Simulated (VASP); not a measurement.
# VH4N2F2 (C2/m) in VASP: single point with r2SCAN

Aim: the single point of VH4N2F2 with r2SCAN.

All numbers are computed with VASP 6.6.1; they aren't measurements. Logs are shortened: lines on timing, memory, paths and dates and some standing lists are left out, and cuts for length are marked.

**1. The cell of the first run**

The structure is monoclinic, space group C2/m (No. 12). Conventional cell: a = 10.137 Å, b = 3.080 Å, c = 4.779 Å, α = 90.00°, β = 105.71°, γ = 90.00°. Within 2.6 Å of V (site symmetry 2/m) lie 2 F at 1.90 Å and 4 N at 2.02 Å and 8 H at 2.55 to 2.58 Å. Within 2.4 Å of F (site symmetry m) lie 3 H at 1.80 to 2.15 Å and 1 V at 1.90 Å. Within 1.3 Å of N (site symmetry m) lie 2 H at 0.96 to 0.97 Å. H (site symmetry m) has 1 N at 0.97 Å within 1.3 Å. H (site symmetry m) has 1 N at 0.96 Å within 1.3 Å.

**2. Single point, r2SCAN**

The input, POSCAR:

```
VH4N2F2
1.0
    0.0000000000      3.0797603000      0.0000000000
    5.0684668100     -1.5398801500      0.0000000000
    1.2941571900      0.0000000000     -4.6001205100
V F N H
1 2 2 4
Direct
    0.0000000000      0.0000000000      0.0000000000
    0.8812000000      0.7624000000      0.7537000000
    0.1188000000      0.2376000000      0.2463000000
    0.6067000000      0.2134000000      0.7706000000
    0.3933000000      0.7866000000      0.2294000000
    0.6100000000      0.2200000000      0.5660000000
    0.3900000000      0.7800000000      0.4340000000
    0.7010000000      0.4020000000      0.7762000000
    0.2990000000      0.5980000000      0.2238000000
```

The input, INCAR.step1:

```
SYSTEM = VH4N2F2
PREC     = Accurate       ! precision mode
ENCUT    = 520            ! plane-wave cutoff, eV
ISMEAR   = -1             ! smearing method
SIGMA    = 0.1            ! smearing width, eV
LREAL    = .False.        ! projectors in reciprocal space
LASPH    = .True.         ! aspherical terms in the spheres
NELM     = 80             ! most SCF steps
NBANDS   = 30             ! bands
GGA      = PE             ! functional
ALGO     = Normal         ! electronic algorithm
EDIFF    = 1E-4           ! SCF threshold, eV
LWAVE    = .True.         ! write WAVECAR
LCHARG   = .False.        ! write CHGCAR
```

The input, INCAR.step2:

```
SYSTEM = VH4N2F2
PREC     = Accurate       ! precision mode
ENCUT    = 520            ! plane-wave cutoff, eV
EDIFF    = 1E-6           ! SCF threshold, eV
ISMEAR   = -1             ! smearing method
SIGMA    = 0.1            ! smearing width, eV
LREAL    = .False.        ! projectors in reciprocal space
LASPH    = .True.         ! aspherical terms in the spheres
NELM     = 80             ! most SCF steps
ALGO     = Normal         ! electronic algorithm
ISIF     = 2              ! what is computed and relaxed
LWAVE    = .False.        ! write WAVECAR
LCHARG   = .False.        ! write CHGCAR
METAGGA  = R2SCAN         ! meta-GGA
LMIXTAU  = .True.       
NBANDS   = 30             ! bands
ISTART   = 1
```

The input, KPOINTS:

```
regular mesh
0
Gamma
  6 6 4
  0 0 0
```

Potentials or basis: VASP PAW PBE potentials, release 64 (V_sv, F, N, H).

Run with:

```console
$ cat potpaw_PBE.64/V_sv/POTCAR potpaw_PBE.64/F/POTCAR potpaw_PBE.64/N/POTCAR potpaw_PBE.64/H/POTCAR > POTCAR
$ cp INCAR.step1 INCAR
$ mpirun -np 1 vasp_std > vasp.out
$ cp INCAR.step2 INCAR
$ mpirun -np 1 vasp_std > vasp.out
```

OUTCAR:

```text
SYSTEM = VH4N2F2
   PREC = Accurate
   ENCUT = 520
   EDIFF = 1E-6
   ISMEAR = -1
   LREAL = .False.
   LASPH = .True.
   NELM = 80
   ISIF = 2
   METAGGA = R2SCAN
   ISTART = 1

 ion  position               nearest neighbor table
   1  0.000  0.000  0.000-   2 1.90   3 1.90   4 2.02   5 2.02   4 2.02   5 2.02
   2  0.881  0.762  0.754-   1 1.90
   3  0.119  0.238  0.246-   1 1.90
   4  0.607  0.213  0.771-   8 0.96   6 0.97   1 2.02   1 2.02
   5  0.393  0.787  0.229-   9 0.96   7 0.97   1 2.02   1 2.02
   6  0.610  0.220  0.566-   4 0.97
   7  0.390  0.780  0.434-   5 0.97
   8  0.701  0.402  0.776-   4 0.96
   9  0.299  0.598  0.224-   5 0.96

  LATTYP: Found a base centered monoclinic cell.
 ALAT       =    10.1369336200
 B/A-ratio  =     0.3038157707
 C/A-ratio  =     0.4714145186
 COS(beta)  =    -0.2708179667

  Lattice vectors:

 A1 = (  -5.0684668100,  -1.5398801500,   0.0000000000)
 A2 = (  -5.0684668100,   1.5398801500,   0.0000000000)
 A3 = (   1.2941571900,   0.0000000000,  -4.6001205100)

Analysis of symmetry for initial positions (statically):
=====================================================================
 Subroutine PRICEL returns:
 Original cell was already a primitive cell.

 Routine SETGRP: Setting up the symmetry group for a
 base centered monoclinic supercell.

 Subroutine GETGRP returns: Found  4 space group operations
 (whereof  4 operations were pure point group operations)
 out of a pool of  4 trial point group operations.

The static configuration has the point symmetry C_2h.

Analysis of symmetry for dynamics (positions and initial velocities):
=====================================================================
 Subroutine PRICEL returns:
 Original cell was already a primitive cell.

 Routine SETGRP: Setting up the symmetry group for a
 base centered monoclinic supercell.

 Subroutine GETGRP returns: Found  4 space group operations
 (whereof  4 operations were pure point group operations)
 out of a pool of  4 trial point group operations.

The dynamic configuration has the point symmetry C_2h.

 Subroutine INISYM returns: Found  4 space group operations
 (whereof  4 operations are pure point group operations),
 and found     1 'primitive' translations

----------------------------------------------------------------------------------------

                                     Primitive cell

  volume of cell :      71.8063

  direct lattice vectors                    reciprocal lattice vectors
     0.000000000  3.079760300  0.000000000     0.098649161  0.324700594  0.027753082
     5.068466810 -1.539880150  0.000000000     0.197298323  0.000000000  0.055506164
     1.294157190  0.000000000 -4.600120510     0.000000000  0.000000000 -0.217385609

  length of vectors
     3.079760300  5.297224432  4.778697682     0.340488424  0.204957465  0.217385609

  position of ions in fractional coordinates (direct lattice)
     0.000000000  0.000000000  0.000000000
     0.881200000  0.762400000  0.753700000
     0.118800000  0.237600000  0.246300000
     0.606700000  0.213400000  0.770600000
     0.393300000  0.786600000  0.229400000
     0.610000000  0.220000000  0.566000000
     0.390000000  0.780000000  0.434000000
     0.701000000  0.402000000  0.776200000
     0.299000000  0.598000000  0.223800000

  ion indices of the primitive-cell ions
   primitive index   ion index
                 1           1
                 2           2
                 3           3
                 4           4
                 5           5
                 6           6
                 7           7
                 8           8
                 9           9

----------------------------------------------------------------------------------------

 KPOINTS: regular mesh

Automatic generation of k-mesh.
 Grid dimensions read from file:
 generate k-points for:    6    6    4

 Generating k-lattice:

  Cartesian coordinates                     Fractional coordinates (reciprocal lattice)
     0.016441527  0.054116766  0.004625514     0.166666667 -0.000000000 -0.000000000
     0.032883054  0.000000000  0.009251027     0.000000000  0.166666667 -0.000000000
     0.000000000  0.000000000 -0.054346402     0.000000000  0.000000000  0.250000000

  Length of vectors
     0.056748071  0.034159577  0.054346402

  Shift w.r.t. Gamma in fractional coordinates (k-lattice)
     0.000000000  0.000000000  0.000000000

 Subroutine IBZKPT returns following result:
 ===========================================

 Found     47 irreducible k-points:

 Following reciprocal coordinates:
            Coordinates               Weight
  0.000000  0.000000  0.000000      1.000000
  0.166667 -0.000000  0.000000      4.000000
  0.333333 -0.000000  0.000000      4.000000
  0.500000 -0.000000  0.000000      2.000000
  0.000000  0.166667  0.000000      2.000000
  0.166667  0.166667  0.000000      4.000000
[... 16 lines left out ...]
  0.500000  0.166667  0.250000      4.000000
 -0.333333  0.166667  0.250000      4.000000
 [... further k-points ...]
   k-points           NKPTS =     47   k-points in BZ     NKDIM =     47   number of bands    NBANDS=     30
   number of dos      NEDOS =    301   number of ions     NIONS =      9
   total plane-waves  NPLWV =  34560
   dimension x,y,z NGX =    24 NGY =   40 NGZ =   36
   dimension x,y,z NGXF=    48 NGYF=   80 NGZF=   72
   ions per type =               1   2   2   4
   NGX,Y,Z   is equivalent  to a cutoff of  12.96, 12.55, 12.52 a.u.
   NGXF,Y,Z  is equivalent  to a cutoff of  25.91, 25.11, 25.05 a.u.
 SYSTEM =  VH4N2F2
   PREC   = accura    normal or accurate (medium, high low for compatibility)
   ISTART =      1    job   : 0-new  1-cont  2-samecut
   ICHARG =      0    charge: 1-file 2-atom 10-const
   ISPIN  =      1    spin polarized calculation?
   LNONCOLLINEAR =      F non collinear calculations
   LSORBIT =      F    spin-orbit coupling
   LASPH  =      T    aspherical Exc in radial PAW
   ENCUT  =  520.0 eV  38.22 Ry    6.18 a.u.   5.73  9.85  8.89*2*pi/ulx,y,z
   NELM   =     80;   NELMIN=  2; NELMDL=  0     # of ELM steps
   EDIFF  = 0.1E-05   stopping-criterion for ELM
   LREAL  =      F    real-space projection
   EDIFFG = 0.1E-04   stopping-criterion for IOM
   NSW    =      0    number of steps for IOM
   IBRION =     -1    ionic relax: 0-MD 1-quasi-New 2-CG
   NFREE  =      0    steps in history (QN), initial steepest desc. (CG)
   ISIF   =      2    stress and relaxation
   ISYM   =      2    0-nonsym 1-usesym 2-fastsym
   POTIM  = 0.5000    time-step for ionic-motion
   TEBEG  =    0.0;   TEEND  =   0.0 temperature during run
   PSTRESS=    0.0 pullay stress
   NELECT =      41.0000    total number of electrons
   NUPDOWN=      -1.0000    fix difference up-down
   EMIN   =  10.00;   EMAX   =-10.00  energy-range for DOS
   EFERMI =   0.00;   METHOD = LEGACY
   ISMEAR =    -1;   SIGMA  =   0.10  broadening in eV -4-tet -1-fermi 0-gaus
   EFERMI_NEDOS =   21; number of points for ismear=-14 and -15
   IALGO  =     38    algorithm
   IMIX   =      4    mixing-type and parameters
     AMIX     =   0.40;   BMIX     =  1.00
     AMIX_MAG =   1.60;   BMIX_MAG =  1.00
  volume/ion in A,a.u.               =       7.98        53.84
  Fermi-wavevector in a.u.,A,eV,Ry     =   1.358153  2.566536 25.097010  1.844578
  Thomas-Fermi vector in A             =   2.485010
   LORBIT       =      0    0 simple, 1 ext, 2 COOP (PROOUT), +10 PAW based schemes
   METAGGA = R2SCAN    functional components
   LHFCALC =     F    Hartree Fock is set to
   AEXX    =    0.0000 exact exchange contribution
   IVDW    =     0    specifies the selected vdW correction
   LEPSILON=     F    determine dielectric tensor
   LRPA    =     F    only Hartree local field effects (RPA)
 non-spin polarized calculation
  energy-cutoff  :      520.00
  volume of cell :       71.81
 maximum number of plane-waves:      1948
   NGX = 11   NGY = 19   NGZ = 17

 number of electron      40.9999997 magnetization

 Free energy of the ion-electron system (eV)
  ---------------------------------------------------
  ext. energy  EPLUGINS =         0.00000000
  ---------------------------------------------------
  free energy    TOTEN  =       -62.60797581 eV

  energy without entropy =      -62.46565996  energy(sigma->0) =      -62.53681788

 E-fermi :   2.5055     XC(G=0): -10.4339

 val. band max:        2.4982284447   @ k =   0.5000   0.1667   0.2500
 cond. band min:       2.5233384629   @ k =   0.3333   0.5000   0.2500
 fundamental gap:      0.0251100183
 Fermi energy:         2.5055062228

 k-point     1 :       0.0000    0.0000    0.0000
  band No.  band energies     occupation
      1     -66.1610      2.00000
      2     -38.9936      2.00000
      3     -38.7779      2.00000
      4     -38.6475      2.00000
      5     -22.7420      2.00000
      6     -22.3178      2.00000
[... 22 lines left out ...]
     29      12.9942      0.00000
     30      14.1726      0.00000

 k-point     2 :       0.1667   -0.0000    0.0000
  band No.  band energies     occupation
      1     -66.1580      2.00000
      2     -38.9908      2.00000
      3     -38.7713      2.00000
      4     -38.6855      2.00000
      5     -22.7032      2.00000
      6     -22.3004      2.00000
[... 22 lines left out ...]
     29      13.8525      0.00000
     30      14.1836      0.00000

 k-point     3 :       0.3333   -0.0000    0.0000
  band No.  band energies     occupation
      1     -66.1521      2.00000
      2     -38.9851      2.00000
      3     -38.7608      2.00000
      4     -38.7580      2.00000
      5     -22.6243      2.00000
      6     -22.2661      2.00000
[... 682 lines left out ...]
     29      13.7171      0.00000
     30      14.0719      0.00000

 k-point    24 :      -0.3333    0.1667    0.2500
  band No.  band energies     occupation
      1     -66.1521      2.00000
      2     -38.9854      2.00000
      3     -38.7608      2.00000
      4     -38.7580      2.00000
      5     -22.5957      2.00000
      6     -22.2932      2.00000
[... 22 lines left out ...]
     29      13.5992      0.00000
     30      13.8627      0.00000

 [... further k-points ...]

------------------------ aborting loop because EDIFF is reached ----------------------------------------

  FORCE on cell =-STRESS in cart. coord.  units (eV):
  Direction    XX          YY          ZZ          XY          YZ          ZX
  --------------------------------------------------------------------------------------
  -------------------------------------------------------------------------------------
  Total        5.7174712     -2.5615200      5.4117702      0.0000000      0.0000000      1.6331073
  in kB      127.5709635    -57.1538641    120.7500149      0.0000000      0.0000000     36.4386734
  external PRESSURE =      63.7223715 kB  Pullay stress =       0.0000000 kB

 VOLUME and BASIS-vectors are now :
 -----------------------------------------------------------------------------
  energy-cutoff  :      520.00
  volume of cell :       71.81
      direct lattice vectors                 reciprocal lattice vectors
     0.000000000  3.079760300  0.000000000     0.098649161  0.324700594  0.027753082
     5.068466810 -1.539880150  0.000000000     0.197298323  0.000000000  0.055506164
     1.294157190  0.000000000 -4.600120510     0.000000000  0.000000000 -0.217385609

 POSITION                                       TOTAL-FORCE (eV/Angst)
 -----------------------------------------------------------------------------------
      0.00000      0.00000      0.00000        -0.000000      0.000000      0.000000
      4.83961      1.53988     -3.46711         1.218348      0.000000     -0.945701
      1.52302      0.00000     -1.13301        -1.218348      0.000000      0.945701
      2.07889      1.53988     -3.54485        -1.577321      0.000000     -1.443920
      4.28374     -0.00000     -1.05527         1.577321      0.000000      1.443920
      1.84756      1.53988     -2.60367        -0.940007     -0.000000      2.418437
      4.51507      0.00000     -1.99645         0.940007      0.000000     -2.418437
      3.04205      1.53988     -3.57061         2.995514     -0.000000     -0.366277
      3.32058      0.00000     -1.02951        -2.995514      0.000000      0.366277
 -----------------------------------------------------------------------------------
    total drift:                               -0.000000     -0.000000      0.000000

  FREE ENERGIE OF THE ION-ELECTRON SYSTEM (eV)
  ---------------------------------------------------
  free  energy   TOTEN  =       -62.6079758129 eV

  energy  without entropy=      -62.4656599551  energy(sigma->0) =      -62.53681788
```

Wall time 2.3 min (1 thread of Intel Xeon 6975P-C (Granite Rapids), shared host); peak memory 0.25 GiB.

Results:

| Item | Value |
| --- | --- |
| Free energy | -62.6080 eV |
| Pressure | 6.4 GPa |
| Largest force | 3.018 eV/Å |
| Band gap on the k mesh | zero (an odd number of electrons rules out a gap without spin polarisation) |

Forces in eV/Å, atoms in the order of the input:
```
V    0.000  0.000  0.000
F    1.218  0.000 -0.946
F   -1.218  0.000  0.946
N   -1.577  0.000 -1.444
N    1.577  0.000  1.444
H   -0.940  0.000  2.418
H    0.940  0.000 -2.418
H    2.996  0.000 -0.366
H   -2.996  0.000  0.366
```

Caveat: the cell stands under pressure; the PAW data sets were made with another functional, which shifts forces and pressure a little; an odd number of electrons without spin polarisation forces a metal; a magnetic or distorted state may lie lower; the run has no spin polarisation. With open d or f shells a metallic result of r2SCAN can be an artefact of self-interaction; +U or a hybrid may open a gap.
